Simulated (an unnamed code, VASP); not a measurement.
## One calculation of LiF, two programs

File INCAR:

```
SYSTEM = LiF
  ALGO = Normal
  EDIFF = 1E-6
  EDIFFG = -0.01
  ENCUT = 600
  GGA = PE
  IBRION = 2
  ISIF = 3
  ISMEAR = 0
  LASPH = .True.
  LCHARG = .False.
  LREAL = .False.
  LWAVE = .False.
  NELM = 60
  NSW = 100
  PREC = Accurate
  SIGMA = 0.02
```

The input KPOINTS:

```
k-points
0
Gamma
  10 10 10
  0 0 0
```

File POSCAR:

```
LiF
1.0
    0.0000000000      2.0343030395      2.0343030395
    2.0343030395      0.0000000000      2.0343030395
    2.0343030395      2.0343030395      0.0000000000
Li F
1 1
Direct
    0.5000000000      0.5000000000      0.5000000000
    0.0000000000      0.0000000000      0.0000000000
```

Input for the unnamed code:

```yaml
crystal:
  lattice:
    - [0.0, 2.0343030395, 2.0343030395]
    - [2.0343030395, 0.0, 2.0343030395]
    - [2.0343030395, 2.0343030395, 0.0]
  atoms:
    - { symbol: Li, position: [0.5, 0.5, 0.5] }
    - { symbol: F, position: [0.0, 0.0, 0.0] }
basis:
  ecutwfc: 420
kpoints:
  mp_grid: { grid: [10, 10, 10] }
hamiltonian:
  xc: pbe
scf:
  occupations: { method: gaussian, width: 0.02 }
output:
  forces: true
  stress: true
  eigenvalues: true
  write_density: true
  write_potential: true
  elf: true
  volumetric_format: npy
relax:
  adjacent_minimum: "off"
  f_tol: 0.01
  max_steps: 80
  cell: { stress_tol: 0.05 }
```

Change from the starting cell: the structure that the rattled cell fell into.

Alike in both runs: task relaxation of cell and atoms; functional PBE; k mesh 10 × 10 × 10; occupations gaussian, width 0.02 eV; no spin polarisation.

```csv
,VASP,unnamed code
version,VASP 6.6.1,unnamed code
potentials or method,"VASP PAW PBE potentials, release 64 (Li_sv, F)","scalar-relativistic, plane waves, PAW"
plane-wave cutoff (eV),600,420
valence electrons in the cell,10,10
```

|  | VASP | unnamed code | unnamed code less VASP |
| --- | --- | --- | --- |
| gap on the k mesh at the Fermi level, each at its own relaxed structure (eV) | 8.93 | 8.83 | -0.104 |
| relaxed volume (Å³/atom) | 8.32 | 8.42 | +0.101 |
| relaxed length of the cell vector where the two differ most in proportion (Å) | 2.865 | 2.877 | +0.0115 |

Noted on VASP's run: the cutoff is under 1.25 times that of the potentials, so the pressure is a little rough.

How long it took:

- unnamed code: 1.6 s of wall time on 1 thread of an Arm Neoverse V1, started by `dft run input.yaml --threads 1 --pin off --max-ram 2560MiB --backend cpu --events-out ev --progress --plain --runs-dir out`.

Each time is that of a single run on a shared host, so it is rough. The unnamed code's time covers its whole relaxation, of 2 steps. The unnamed code was a development build. These times show the scale of the cost.
